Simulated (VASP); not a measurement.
Wanted: the native input for a VASP 6.6.1 run.

| Quantity | Value |
| --- | --- |
| Task | single point |
| Functional | PBEsol |
| Potentials or basis | VASP PAW PBE potentials, release 64 (S, Mo_sv) |
| Cutoff | 520 eV |
| k mesh | 8 × 4 × 1 |
| Occupations | gaussian, width 0.05 eV |
| Spin | no spin polarisation |
| Dipole correction | yes |
| Further INCAR settings | LREAL = Auto; ALGO = Normal; EDIFF = 1e-06; NBANDS = 78 |

The structure of MoS2 lies in POSCAR:

```
MoS2
1.0
    3.1431208307      0.0000000000      0.0000000000
    0.0000000000      6.5400925761      0.0000000000
    0.0000000000      0.0000000000     27.2110174743
S Mo
10 5
Direct
    0.5000000000     -0.0093714646      0.2520979785
    0.0000000000      0.6273384492      0.3383614641
    0.0000000000      0.0949004263      0.3715907190
    0.5000000000      0.5124472700      0.4362157234
    0.5000000000      0.9698367855      0.4687573608
    0.0000000000      0.3945206032      0.5318598756
    0.0000000000      0.8511745089      0.5648162756
    0.5000000000      0.2660235193      0.6275743886
    0.5000000000      0.7327158780      0.6626770882
    0.0000000000      0.2524890581      0.7487976740
    0.5000000000      0.8965975365      0.3262307403
    0.0000000000      0.7800107374      0.4209545853
    0.5000000000      0.6624753704      0.5163529175
    0.0000000000      0.5448568944      0.6122415933
    0.5000000000      0.4191868935      0.7015734991
```

The input as run:

INCAR

```
PREC = Accurate
ENCUT = 520
EDIFF = 1E-6
ISMEAR = 0
SIGMA = 0.05
LREAL = Auto
LASPH = True
NELM = 60
ALGO = Normal
ISIF = 2
LWAVE = False
LCHARG = False
LDIPOL = True
IDIPOL = 3
DIPOL = 0.5 0.5 0.505
GGA = PS
NBANDS = 78
```

KPOINTS

```
Automatic mesh
0
Gamma
  8 4 1
```

Potentials or basis: VASP PAW PBE potentials, release 64 (S, Mo_sv).

Command:

```bash
$ cat potpaw_PBE.64/S/POTCAR potpaw_PBE.64/Mo_sv/POTCAR > POTCAR
$ mpirun -np 1 vasp_std > vasp.out
```

Results of the run:

The largest force is 0.028 eV/Å. The band gap on the k mesh is zero (bands 65 and 66 overlap by 0.58 eV).

Caveat: the PAW data sets were made with another functional, which shifts forces and pressure a little.

It took 12 min on 1 thread of Intel(R) Xeon(R) 6975P-C (Granite Rapids), on a shared host, peak memory 0.77 GiB.
